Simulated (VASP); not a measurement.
SnC3, 4 atoms in the cell. Symmetry: R3m, No. 160, trigonal system. Conventional cell: a = 3.134 Å, b = 3.134 Å, c = 15.514 Å, α = 90.00°, β = 90.00°, γ = 120.00°. Within 2.5 Å of C (site symmetry 3m) lie 3 C at 1.89 Å and 1 Sn at 2.16 Å. Within 2.1 Å of C (site symmetry 3m) lie 1 C at 1.46 Å and 3 Sn at 2.06 Å. C (site symmetry 3m) has 4 C at 1.46 to 1.89 Å within 2.0 Å. Within 2.7 Å of Sn (site symmetry 3m) lie 4 C at 2.06 to 2.16 Å. 

* Program: VASP 6.6.1
* Task: single point
* Functional: r2SCAN
* Potentials or basis: VASP PAW PBE potentials, release 64 (C, Sn_d)
* Cutoff: 660 eV
* k mesh: 6 × 6 × 6
* Occupations: gaussian, width 0.05 eV
* Spin: no spin polarisation
* Dipole correction: no
* Further INCAR settings: ALGO = Normal; EDIFF = 1e-06; NBANDS = 21

Potentials or basis: VASP PAW PBE potentials, release 64 (C, Sn_d).

The run is started by

```console
$ cat potpaw_PBE.64/C/POTCAR potpaw_PBE.64/Sn_d/POTCAR > POTCAR
$ cp INCAR.step1 INCAR
$ mpirun -np 1 vasp_std > vasp.out
$ cp INCAR.step2 INCAR
$ mpirun -np 1 vasp_std > vasp.out
```

Hardware: 1 thread of Intel(R) Xeon(R) Processor (Emerald Rapids) (shared host).

Problem. Estimate the wall time of this run.

Solution. Run time: 5.4 min on 1 thread of Intel(R) Xeon(R) Processor (Emerald Rapids) (shared host), peak memory 0.38 GiB. Counts: k points 32.
